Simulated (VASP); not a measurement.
A run of VASP 6.6.1 is set up as follows.

Contents of INCAR:

```
PREC = Accurate ; ENCUT = 520
EDIFF = 1E-6 ; ISMEAR = 0
SIGMA = 0.03 ; LREAL = F
LASPH = T ; NELM = 80
ALGO = Fast ; ISIF = 2
LWAVE = F ; LCHARG = T
GGA = PS ; LELF = T
LVHAR = T ; NBANDS = 48
```

KPOINTS

```
regular mesh
0
Gamma
  9 9 3
```

POSCAR

```
Bi4Te3
1.0
   -4.4380881407      0.0000000000      0.0000000000
   -2.2190440703     -3.8434970741      0.0000000000
    0.0002219044      0.0001281166     13.8358172674
Bi Te
4 3
Direct
    0.4509929910      0.4509929910      0.7897314881
    0.1176501490      0.1176501490      0.5044685119
    0.1176362342      0.1176362342      0.0870261786
    0.7843069058      0.7843069058      0.2071738214
   -0.2156784300     -0.2156784300      0.6471000000
    0.1176637667      0.1176637667      0.9130012797
    0.4509793733      0.4509793733      0.3811987203
```

Potentials or basis: VASP PAW PBE potentials, release 64 (Bi_d, Te).

Command:

```sh
$ cat potpaw_PBE.64/Bi_d/POTCAR potpaw_PBE.64/Te/POTCAR > POTCAR
$ mpirun -np 1 vasp_std > vasp.out
```

Estimate the pressure.

5.6 GPa.

Estimate the band gap on the k mesh.

zero (bands 39 and 40 overlap by 0.17 eV).

Stress tensor (GPa, compression positive):
```
 1.24  0.00  0.00
 0.00  1.24  0.00
 0.00  0.00 14.31
```

Caveat: the cell differs from its parent crystal (the part above a cut slid along it); the stress differs along the axes, from 1 to 14 GPa; the PAW data sets were made with another functional, which shifts forces and pressure a little; spin-orbit coupling is left out, which moves the levels of the heavy elements.

The PBEsol single point behind this (7 atoms in its input) took 13 min of wall time on one MPI rank of Intel Xeon 6975P-C (Granite Rapids). The host was shared, so the time is rough.
